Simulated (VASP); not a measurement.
Input of a VASP 6.6.1 run:

INCAR

```
SYSTEM = Al2BP
PREC = Accurate ; ENCUT = 500
EDIFF = 1E-6 ; ISMEAR = 0
SIGMA = 0.1 ; LREAL = .FALSE.
LASPH = .TRUE. ; NELM = 120
ALGO = Normal ; ISIF = 2
LWAVE = .FALSE. ; LCHARG = .FALSE.
GGA = PE ; IVDW = 12
NBANDS = 15 ; GGA_COMPAT = .FALSE.
```

KPOINTS

```
regular mesh
0
G
  12 12 10
  0 0 0
```

File POSCAR:

```
Al2BP
1.0
    3.7014397512      0.0000000000      0.0000000000
   -1.8507198756      3.2055408551      0.0000000000
    0.0000000000      0.0000000000      5.1213381680
Al B P
2 1 1
Direct
    0.3333333333      0.6666666667      0.9361049252
    0.0000000000      0.0000000000      0.5336723473
    0.3333333333      0.6666666667      0.5269399313
    0.6666666667      0.3333333333      0.1442176162
```

Potentials or basis: VASP PAW PBE potentials, release 64 (Al, B, P).

Launch:

```console
$ cat potpaw_PBE.64/Al/POTCAR potpaw_PBE.64/B/POTCAR potpaw_PBE.64/P/POTCAR > POTCAR
$ mpirun -np 1 vasp_std > vasp.out
```

Question: Estimate the pressure.

Answer: -0.1 GPa.

Question: What does it give for the band gap on the k mesh?

Answer: Zero (bands 7 and 8 overlap by 2.81 eV).

Question: Estimate the largest force.

Answer: 0.004 eV/Å.

Forces on the atoms (eV/Å):
```
Al   0.000  0.000  0.003
Al   0.000  0.000  0.001
B    0.000  0.000 -0.004
P    0.000  0.000  0.001
```

The PBE+D3(BJ) single point behind this (4 atoms in its input) took 75 s on one MPI rank of Intel Xeon 8481C. The host was shared with other jobs.
